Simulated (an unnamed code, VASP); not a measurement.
Na in VASP and in the unnamed code

Contents of INCAR:

```
SYSTEM = Na
PREC = Accurate ; ENCUT = 520
EDIFF = 1E-6 ; ISMEAR = 0
SIGMA = 0.15 ; LREAL = .False.
LASPH = .True. ; NELM = 80
ALGO = Normal ; ISIF = 2
LWAVE = .False. ; LCHARG = .True.
GGA = PS ; LELF = .True.
LVHAR = .True. ; NBANDS = 14
```

Contents of KPOINTS:

```
Automatic mesh
0
Gamma
  12 12 8
  0 0 0
```

POSCAR

```
Na
1.0
    3.8235060126      0.0000000000      0.0000000000
   -1.9117530063      3.3112533384      0.0000000000
    0.0000000000      0.0000000000      5.9693800000
Na
2
Direct
    0.3333333333      0.6666666667      0.2500000000
    0.6666666667      0.3333333333      0.7500000000
```

Input for the unnamed code:

```yaml
crystal:
  lattice:
    - [3.8235060126, 0.0, 0.0]
    - [-1.9117530063, 3.3112533384, 0.0]
    - [0.0, 0.0, 5.96938]
  atoms:
    - { symbol: Na, position: [0.3333333333, 0.6666666667, 0.25] }
    - { symbol: Na, position: [0.6666666667, 0.3333333333, 0.75] }
basis:
  ecutwfc: 420
kpoints:
  mp_grid: { grid: [12, 12, 8] }
hamiltonian:
  xc: pbesol
scf:
  occupations: { method: gaussian, width: 0.15 }
output:
  forces: true
  stress: true
  eigenvalues: true
  write_density: true
  write_potential: true
  elf: true
  volumetric_format: npy
```

Change from the starting cell: strain +0.015 along x and y, -0.030 along z, atoms carried along.

Alike in both runs: task single point; functional PBEsol; k mesh 12 × 12 × 8; occupations gaussian, width 0.15 eV; no spin polarisation.

|  | VASP | unnamed code |
| --- | --- | --- |
| version | VASP 6.6.1 | unnamed code |
| potentials or method | VASP PAW PBE potentials, release 64 (Na_pv) | scalar-relativistic, plane waves, PAW |
| plane-wave cutoff (eV) | 520 | 420 |
| valence electrons in the cell | 14 | 18 |

|  | VASP | unnamed code | unnamed code less VASP |
| --- | --- | --- | --- |
| gap on the k mesh at the Fermi level (eV) | none | none | - |
| pressure (GPa) | -0.3 | -0.3 | -0.02 |
| traceless stress, the component that is largest in VASP (GPa) | 0.27 | 0.27 | 0.000 |

VASP's potentials were made for PBE, not for PBEsol. A gap of «none» marks a metal or a gap that the smearing closes. VASP's potentials hold 14 valence electrons a cell and the unnamed code's 18, so a difference there can come from the potentials and not from the codes.

How long it took:

|  | VASP | unnamed code |
| --- | --- | --- |
| wall time | not given | 8.2 s |
| run on | 1 core | 1 thread |
| processor | Intel Xeon 6975P-C (Granite Rapids) | Arm Neoverse N1 |
| launch command | `mpirun -np 1 vasp_std > vasp.out` | `dft run input.yaml --threads 1 --pin off --max-ram 2560MiB --backend cpu --events-out ev --progress --plain --runs-dir out` |

Each run was timed once on a shared host, so it is rough. A time includes anything else that the run computed. The unnamed code was a development build.
